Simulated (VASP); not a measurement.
# TeWO: single point with r2SCAN

System: TeWO, a slab with vacuum.

```
CELL_PARAMETERS angstrom
3.20668 0.00000 0.00000
-1.60334 2.77707 0.00000
0.00000 0.00000 30.17072
ATOMIC_POSITIONS crystal
W 0.00000 0.00000 0.30966
O 0.33333 0.66667 0.34169
Te 0.66667 0.33333 0.24355
```

- Program: VASP 6.6.1
- Task: single point
- Functional: r2SCAN
- Potentials or basis: VASP PAW PBE potentials, release 64 (W_sv, O, Te)
- Cutoff: 520 eV
- k mesh: 12 × 12 × 1
- Occupations: fermi-dirac, width 0.02 eV
- Spin: no spin polarisation

| Property | Result |
| --- | --- |
| Largest force | 0.130 eV/Å |
| Band gap on the k mesh | 0.06 eV |

Forces in eV/Å, atoms in the order of the input:
```
W    0.000  0.000 -0.100
O    0.000  0.000  0.130
Te   0.000  0.000 -0.031
```

Levels at points of the mesh, in eV from the valence-band top:
```tsv
k point	band 11	band 12	band 13	band 14	band 15	band 16
(0.00, 0.00, 0.00)	-0.52	-0.52	-0.03	0.91	0.91	2.64
(0.50, 0.00, 0.00)	-4.13	-1.63	-1.05	0.80	1.78	3.27
```

It took 6.5 min on 1 thread of AMD EPYC 9R45 96-Core Processor (Zen 5) (shared host), peak memory 0.42 GiB.

Caveat: the PAW data sets were made with another functional, which shifts forces and pressure a little; spin-orbit coupling is left out, which moves the levels of the heavy elements.
